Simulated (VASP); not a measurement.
Runs of VASP 6.6.1 on Zn3Cu. The structure is that of space group Im-3m (No. 229), or close to it. The cells are those of the table. The cell was built from a structure type or drawn by symmetry, and may not be a known phase.

```tsv
task	cell	k mesh	gap on the mesh (eV)	pressure (GPa)	relaxed volume (Å³/atom)
relaxation of cell and atoms	relaxed from a = 4.431 Å, angles 109.5°, 4 atoms	12 × 12 × 12	none	0.1	(a)
single point	a = 4.438 Å, angles 109.5°, 4 atoms	12 × 12 × 12	none	0.2	-
single point	a = 4.431 Å, angles 109.5°, 4 atoms	6 × 6 × 6	none	0.2	-
single point	a = 4.218 Å, angles 109.5°, 4 atoms	6 × 6 × 6	none	13.7	-
relaxation of cell and atoms	relaxed from a = 4.218 Å, angles 109.5°, 4 atoms	6 × 6 × 6	none	0.1	16.81
```

Alike in all rows: level PBE; potentials or basis VASP PAW PBE potentials, release 64 (Zn, Cu); no spin polarisation; cutoff (eV) 600; smearing gaussian 0.1 eV.

Q: Fill in the values left out.

A: (a) 16.88.

Caveats: the cell stands under pressure (at least some runs); the volume moved by over 15 % at a fixed basis, so the end points are rough (at least some runs).

A gap of «none» marks levels without a gap at the run's occupations.

Wall-clock times with 4 atoms in the input: PBE single point (3 runs), 18 to 74 s each; PBE cell relaxation (2 runs), 62 s to 1.9 min each. They ran on one MPI rank of Intel Xeon 6975P-C (Granite Rapids). Launch command: `mpirun -np 1 vasp_std > vasp.out`. Each time covers all that its run computed. The hosts were shared with other jobs.
